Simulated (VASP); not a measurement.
# TaBi2O2 (P-3m1) in VASP: further runs

TaBi2O2 is run at these levels: PBE; tasks: single point.

All numbers are computed with VASP 6.6.1; they aren't measurements. Logs are shortened: lines on timing, memory, paths and dates and some standing lists are left out, and cuts for length are marked.

## Step 1: The cell of the first run

Symmetry: P-3m1, No. 164, trigonal system. Conventional cell: a = 3.781 Å, b = 3.781 Å, c = 7.519 Å, α = 90.00°, β = 90.00°, γ = 120.00°. Ta (site symmetry -3m) has 6 Bi at 3.06 Å and 6 O at 3.78 Å and 6 Ta at 3.78 Å within 4.0 Å. Within 3.1 Å of Bi (site symmetry 3m) lie 4 O at 2.30 to 2.38 Å and 3 Ta at 3.06 Å. O (site symmetry 3m) has 4 Bi at 2.30 to 2.38 Å and 3 O at 2.57 Å within 3.0 Å.

The cell was generated, and may not be a known phase.

## Step 2: Single point, PBE

INCAR

```
PREC = Accurate
ENCUT = 600
EDIFF = 1E-6
ISMEAR = 0
SIGMA = 0.2
LREAL = False
LASPH = True
NELM = 120
ALGO = Normal
ISIF = 2
LWAVE = False
LCHARG = False
GGA = PE
NBANDS = 34
GGA_COMPAT = False
```

KPOINTS

```
regular mesh
0
Gamma
  5 5 3
```

POSCAR

```
TaBi2O2
1.0
    3.7809803091      0.0000000000      0.0000000000
   -1.8904901545      3.2744249989      0.0000000000
    0.0000000000      0.0000000000      7.5193495094
Ta Bi O
1 2 2
Direct
    0.0000000000      0.0000000000      0.0000000000
    0.3333333333      0.6666666667      0.2845842821
    0.6666666667      0.3333333333      0.7154157179
    0.3333333333      0.6666666667      0.5900868483
    0.6666666667      0.3333333333      0.4099131517
```

Potentials or basis: VASP PAW PBE potentials, release 64 (Ta_pv, Bi_d, O).

Launch:

```bash
$ cat potpaw_PBE.64/Ta_pv/POTCAR potpaw_PBE.64/Bi_d/POTCAR potpaw_PBE.64/O/POTCAR > POTCAR
$ mpirun -np 1 vasp_std > vasp.out
```

OUTCAR:

```text
PREC = Accurate
   ENCUT = 600
   EDIFF = 1E-6
   ISMEAR = 0
   LREAL = False
   LASPH = True
   NELM = 120
   ISIF = 2
   GGA = PE

 ion  position               nearest neighbor table
   1  0.000  0.000  0.000-   2 3.06   3 3.06   2 3.06   3 3.06   3 3.06   2 3.06
   2  0.333  0.667  0.285-   4 2.30   5 2.38   5 2.38   5 2.38   1 3.06   1 3.06   1 3.06   3 3.91
                             3 3.91   3 3.91
   3  0.667  0.333  0.715-   5 2.30   4 2.38   4 2.38   4 2.38   1 3.06   1 3.06   1 3.06   2 3.91
                             2 3.91   2 3.91
   4  0.333  0.667  0.590-   2 2.30   3 2.38   3 2.38   3 2.38
   5  0.667  0.333  0.410-   3 2.30   2 2.38   2 2.38   2 2.38

  LATTYP: Found a hexagonal cell.
 ALAT       =     3.7809803091
 C/A-ratio  =     1.9887301426

  Lattice vectors:

 A1 = (   3.7809803091,   0.0000000000,   0.0000000000)
 A2 = (  -1.8904901545,   3.2744249989,   0.0000000000)
 A3 = (   0.0000000000,   0.0000000000,   7.5193495094)

Analysis of symmetry for initial positions (statically):
=====================================================================
 Subroutine PRICEL returns:
 Original cell was already a primitive cell.

 Routine SETGRP: Setting up the symmetry group for a
 hexagonal supercell.

 Subroutine GETGRP returns: Found 12 space group operations
 (whereof 12 operations were pure point group operations)
 out of a pool of 24 trial point group operations.

The static configuration has the point symmetry D_3d.

Analysis of symmetry for dynamics (positions and initial velocities):
=====================================================================
 Subroutine PRICEL returns:
 Original cell was already a primitive cell.

 Routine SETGRP: Setting up the symmetry group for a
 hexagonal supercell.

 Subroutine GETGRP returns: Found 12 space group operations
 (whereof 12 operations were pure point group operations)
 out of a pool of 24 trial point group operations.

The dynamic configuration has the point symmetry D_3d.

 Subroutine INISYM returns: Found 12 space group operations
 (whereof 12 operations are pure point group operations),
 and found     1 'primitive' translations

----------------------------------------------------------------------------------------

                                     Primitive cell
[... 82 lines left out ...]
   ENCUT  =  600.0 eV  44.10 Ry    6.64 a.u.   7.55  7.55 15.02*2*pi/ulx,y,z
   NELM   =    120;   NELMIN=  2; NELMDL= -5     # of ELM steps
   EDIFF  = 0.1E-05   stopping-criterion for ELM
   LREAL  =      F    real-space projection
   EDIFFG = 0.1E-04   stopping-criterion for IOM
   NSW    =      0    number of steps for IOM
   IBRION =     -1    ionic relax: 0-MD 1-quasi-New 2-CG
   NFREE  =      0    steps in history (QN), initial steepest desc. (CG)
   ISIF   =      2    stress and relaxation
   ISYM   =      2    0-nonsym 1-usesym 2-fastsym
   POTIM  = 0.5000    time-step for ionic-motion
   TEBEG  =    0.0;   TEEND  =   0.0 temperature during run
   PSTRESS=    0.0 pullay stress
   NELECT =      53.0000    total number of electrons
   NUPDOWN=      -1.0000    fix difference up-down
   EMIN   =  10.00;   EMAX   =-10.00  energy-range for DOS
   EFERMI =   0.00;   METHOD = LEGACY
   ISMEAR =     0;   SIGMA  =   0.20  broadening in eV -4-tet -1-fermi 0-gaus
   EFERMI_NEDOS =   21; number of points for ismear=-14 and -15
   IALGO  =     38    algorithm
   IMIX   =      4    mixing-type and parameters
     AMIX     =   0.40;   BMIX     =  1.00
     AMIX_MAG =   1.60;   BMIX_MAG =  1.00
  volume/ion in A,a.u.               =      18.62       125.65
  Fermi-wavevector in a.u.,A,eV,Ry     =   1.356834  2.564045 25.048324  1.841000
  Thomas-Fermi vector in A             =   2.483804
   LORBIT       =      0    0 simple, 1 ext, 2 COOP (PROOUT), +10 PAW based schemes
   GGA     = PE    functional components
   LHFCALC =     F    Hartree Fock is set to
   AEXX    =    0.0000 exact exchange contribution
   IVDW    =     0    specifies the selected vdW correction
   LEPSILON=     F    determine dielectric tensor
   LRPA    =     F    only Hartree local field effects (RPA)
 non-spin polarized calculation
 Gauss-broadening in eV      SIGMA  =   0.20
  energy-cutoff  :      600.00
  volume of cell :       93.09
 maximum number of plane-waves:      3126
 NGX is ok and might be reduce to    30

 number of electron      53.0000004 magnetization

 Free energy of the ion-electron system (eV)
  ---------------------------------------------------
  ext. energy  EPLUGINS =         0.00000000
  ---------------------------------------------------
  free energy    TOTEN  =       -28.50990602 eV

  energy without entropy =      -28.43080910  energy(sigma->0) =      -28.47035756

 E-fermi :   7.1775     XC(G=0): -11.0119

 val. band max:        7.1350523411   @ k =   0.0000   0.4000   0.3333
 cond. band min:       7.2089308039   @ k =   0.2000   0.2000   0.3333
 fundamental gap:      0.0738784628
 Fermi energy:         7.1775480162

 k-point     1 :       0.0000    0.0000    0.0000
  band No.  band energies     occupation
      1     -27.6631      2.00000
      2     -27.6631      2.00000
      3     -27.5761      2.00000
      4     -16.0346      2.00000
      5     -15.9799      2.00000
      6     -15.9799      2.00000
[... 433 lines left out ...]
     33      12.4308      0.00000
     34      12.6939      0.00000

------------------------ aborting loop because EDIFF is reached ----------------------------------------

  FORCE on cell =-STRESS in cart. coord.  units (eV):
  Direction    XX          YY          ZZ          XY          YZ          ZX
  --------------------------------------------------------------------------------------
  -------------------------------------------------------------------------------------
  Total       -0.1457612     -0.1457612      0.4614764     -0.0000000     -0.0000000     -0.0000000
  in kB       -2.5086087     -2.5086087      7.9421905     -0.0000000     -0.0000000     -0.0000000
  external PRESSURE =       0.9749910 kB  Pullay stress =       0.0000000 kB

 VOLUME and BASIS-vectors are now :
 -----------------------------------------------------------------------------
  energy-cutoff  :      600.00
  volume of cell :       93.09
      direct lattice vectors                 reciprocal lattice vectors
     3.780980309  0.000000000  0.000000000     0.264481674  0.152698565  0.000000000
    -1.890490154  3.274424999  0.000000000     0.000000000  0.305397131  0.000000000
     0.000000000  0.000000000  7.519349509     0.000000000  0.000000000  0.132990227

 POSITION                                       TOTAL-FORCE (eV/Angst)
 -----------------------------------------------------------------------------------
      0.00000      0.00000      0.00000        -0.000000      0.000000      0.000000
     -0.00000      2.18295      2.13989         0.000000     -0.000000     -0.113988
      1.89049      1.09147      5.37946        -0.000000      0.000000      0.113988
     -0.00000      2.18295      4.43707         0.000000     -0.000000      0.025610
      1.89049      1.09147      3.08228        -0.000000      0.000000     -0.025610
 -----------------------------------------------------------------------------------
    total drift:                                0.000000      0.000000      0.000000

  FREE ENERGIE OF THE ION-ELECTRON SYSTEM (eV)
  ---------------------------------------------------
  free  energy   TOTEN  =       -28.5099060155 eV

  energy  without entropy=      -28.4308090955  energy(sigma->0) =      -28.47035756
```

OSZICAR:

```text
N       E                     dE             d eps       ncg     rms          rms(c)
DAV:   1     0.663710721873E+03    0.66371E+03   -0.29420E+04   816   0.206E+03
DAV:   2     0.579242775032E+02   -0.60579E+03   -0.58904E+03   832   0.556E+02
DAV:   3    -0.284566217731E+02   -0.86381E+02   -0.83595E+02  1052   0.199E+02
DAV:   4    -0.332452680822E+02   -0.47886E+01   -0.47369E+01   936   0.455E+01
DAV:   5    -0.334150741210E+02   -0.16981E+00   -0.16960E+00  1180   0.902E+00    0.146E+01
DAV:   6    -0.319556336867E+02    0.14594E+01   -0.41779E+01  1116   0.488E+01    0.152E+01
DAV:   7    -0.285661527259E+02    0.33895E+01   -0.31980E+01  1122   0.211E+01    0.377E+00
DAV:   8    -0.285545188290E+02    0.11634E-01   -0.23684E+00   938   0.725E+00    0.226E+00
DAV:   9    -0.285585282164E+02   -0.40094E-02   -0.76548E-01  1116   0.496E+00    0.162E+00
DAV:  10    -0.285074986141E+02    0.51030E-01   -0.20731E-01  1168   0.284E+00    0.248E-01
DAV:  11    -0.285100883652E+02   -0.25898E-02   -0.23945E-02   948   0.740E-01    0.160E-01
DAV:  12    -0.285098678569E+02    0.22051E-03   -0.18525E-03  1124   0.295E-01    0.388E-02
DAV:  13    -0.285099140513E+02   -0.46194E-04   -0.22608E-04   920   0.117E-01    0.347E-02
DAV:  14    -0.285099041334E+02    0.99179E-05   -0.75695E-05  1108   0.592E-02    0.615E-03
DAV:  15    -0.285099066253E+02   -0.24919E-05   -0.25381E-05   970   0.262E-02    0.676E-03
DAV:  16    -0.285099060155E+02    0.60978E-06   -0.31698E-06   712   0.149E-02
   1 F= -.28509906E+02 E0= -.28470358E+02  d E =-.790969E-01
```

stdout:

```text
POSCAR found type information on POSCAR TaBiO
 POSCAR found :  3 types and       5 ions
 scaLAPACK will be used
 LDA part: xc-table for (Slater+PW92), standard interpolation
 POSCAR, INCAR and KPOINTS ok, starting setup
 FFT: planning ... GRIDC
 FFT: planning ... GRID_SOFT
 FFT: planning ... GRID
 WAVECAR not read
 entering main loop
```

Run time: 72 s. Hardware: 1 thread of Intel Xeon 8481C, shared host; peak memory 0.24 GiB.

What came out:

```
Free energy            : -28.5099 eV
Pressure               : 0.1 GPa
Largest force          : 0.114 eV/Å
Band gap on the k mesh : zero (an odd number of electrons rules out a gap without spin polarisation)
```

Forces on the atoms (eV/Å):
```
Ta   0.000  0.000  0.000
Bi   0.000  0.000 -0.114
Bi   0.000  0.000  0.114
O    0.000  0.000  0.026
O    0.000  0.000 -0.026
```

Caveat: the k points lie up to 0.38 Å⁻¹ apart, too coarse for converged energies and pressures of a metal; spin-orbit coupling is left out, which moves the levels of the heavy elements.

## Step 3: Single point, PBE

This run uses another cell than the first one, of 18.53 Å³/atom.

INCAR

```
PREC     = Accurate       # precision mode
ENCUT    = 600            # plane-wave cutoff, eV
EDIFF    = 1E-6           # SCF threshold, eV
ISMEAR   = 0              # smearing method
SIGMA    = 0.2            # smearing width, eV
LREAL    = False          # projectors in reciprocal space
LASPH    = True           # aspherical terms in the spheres
NELM     = 120            # most SCF steps
ALGO     = Normal         # electronic algorithm
ISIF     = 2              # what is computed and relaxed
LWAVE    = False          # write WAVECAR
LCHARG   = True           # write CHGCAR
GGA      = PE             # functional
LELF     = True           # ELF
LVHAR    = True         
NBANDS   = 34             # bands
GGA_COMPAT= False
```

KPOINTS is that of step 2.

POSCAR

```
TaBi2O2
1.0
    3.7510452480      0.0000000000      0.0000000000
   -1.8755226240      3.2485004755      0.0000000000
    0.0000000000      0.0000000000      7.6048058143
Ta Bi O
1 2 2
Direct
    0.0000000000      0.0000000000      0.0000000000
    0.3333333333      0.6666666667      0.2837011036
    0.6666666667      0.3333333333      0.7162988964
    0.3333333333      0.6666666667      0.5894747629
    0.6666666667      0.3333333333      0.4105252371
```

Potentials or basis: VASP PAW PBE potentials, release 64 (Ta_pv, Bi_d, O).

Launch:

```bash
$ cat potpaw_PBE.64/Ta_pv/POTCAR potpaw_PBE.64/Bi_d/POTCAR potpaw_PBE.64/O/POTCAR > POTCAR
$ mpirun -np 1 vasp_std > vasp.out
```

It took 64 s on 1 thread of Intel Xeon 8481C, shared host; peak memory 0.25 GiB.

The run converged. Its results:

```
Free energy            : -28.5150 eV
Pressure               : 0.0 GPa
Largest force          : 0.044 eV/Å
Band gap on the k mesh : zero (an odd number of electrons rules out a gap without spin polarisation)
```

Forces on the atoms (eV/Å):
```
Ta   0.000  0.000  0.000
Bi   0.000  0.000 -0.011
Bi   0.000  0.000  0.011
O    0.000  0.000  0.044
O    0.000  0.000 -0.044
```

Stress tensor (GPa, compression positive):
```
-0.11  0.00  0.00
 0.00 -0.11  0.00
 0.00  0.00  0.27
```

Levels at points of the mesh, in eV from the Fermi level:
```
           k point  band 23  band 24  band 25  band 26  band 27  band 28  band 29  band 30  band 31  band 32
(0.00, 0.00, 0.00)    -2.90    -2.90    -0.36    -0.36     0.74     0.76     0.76     1.74     2.89     2.89
```

Caveat: the k points lie up to 0.39 Å⁻¹ apart, too coarse for converged energies and pressures of a metal; spin-orbit coupling is left out, which moves the levels of the heavy elements.

The gap in the log of VASP goes by the Fermi energy; the results here count the filled bands.